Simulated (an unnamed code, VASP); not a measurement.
## One calculation of GaN, two programs

```
CELL_PARAMETERS angstrom
3.18258 0.00000 0.00000
0.00000 5.18543 0.00000
0.00000 0.00000 18.67493
ATOMIC_POSITIONS crystal
Ga 0.00000 0.97789 0.41943
Ga 0.50000 0.50414 0.44015
Ga 0.50000 0.00413 0.55985
Ga 0.00000 0.47791 0.58057
N 0.00000 0.63270 0.40232
N 0.50000 0.13526 0.44940
N 0.50000 0.63528 0.55060
N 0.00000 0.13269 0.59768
```

Alike in both runs: functional PBEsol; k mesh 8 × 5 × 1; occupations gaussian, width 0.05 eV; no spin polarisation.

The unnamed code relaxed the structure, and its values are those at the end. VASP's run is a single point on that final structure, the one shown.

```csv
,VASP,unnamed code
version,VASP 6.6.1,unnamed code
potentials or method,"VASP PAW PBE potentials, release 64 (Ga_d, N)","scalar-relativistic, plane waves, PAW"
plane-wave cutoff (eV),520,420
valence electrons in the cell,72,72
```

VASP gave:

| Quantity | Value |
| --- | --- |
| gap on the k mesh at the Fermi level (eV) | 1.92 |
| least direct gap on the mesh (eV) | 1.98 |
| rms of the force components (eV/Å) | 0.018 |

Task: Which values does the unnamed code return?

Result: gap on the k mesh at the Fermi level (eV): 1.92; least direct gap on the mesh (eV): 1.97; rms of the force components (eV/Å): 0.005.

VASP's potentials were made for PBE, not for PBEsol. With one functional, cell and mesh, what is left measures potentials, basis and numerics. The unnamed code's warnings: xc potential rough in thin density.

Cost of the runs:

|  | unnamed code | VASP |
| --- | --- | --- |
| wall time | 217 s | not given |
| run on | 1 thread | 1 core |
| processor | Intel Xeon at 2.7 GHz | Intel Xeon 6975P-C (Granite Rapids) |
| launch command | `dft run input.yaml --threads 1 --pin off --max-ram 2560MiB --backend cpu --events-out ev --progress --plain --runs-dir out` | `mpirun -np 1 vasp_std > vasp.out` |

Each time is that of a single run on a host shared with other jobs, which can slow it. The unnamed code's time covers its whole relaxation, of 7 steps. The unnamed code was a development build.
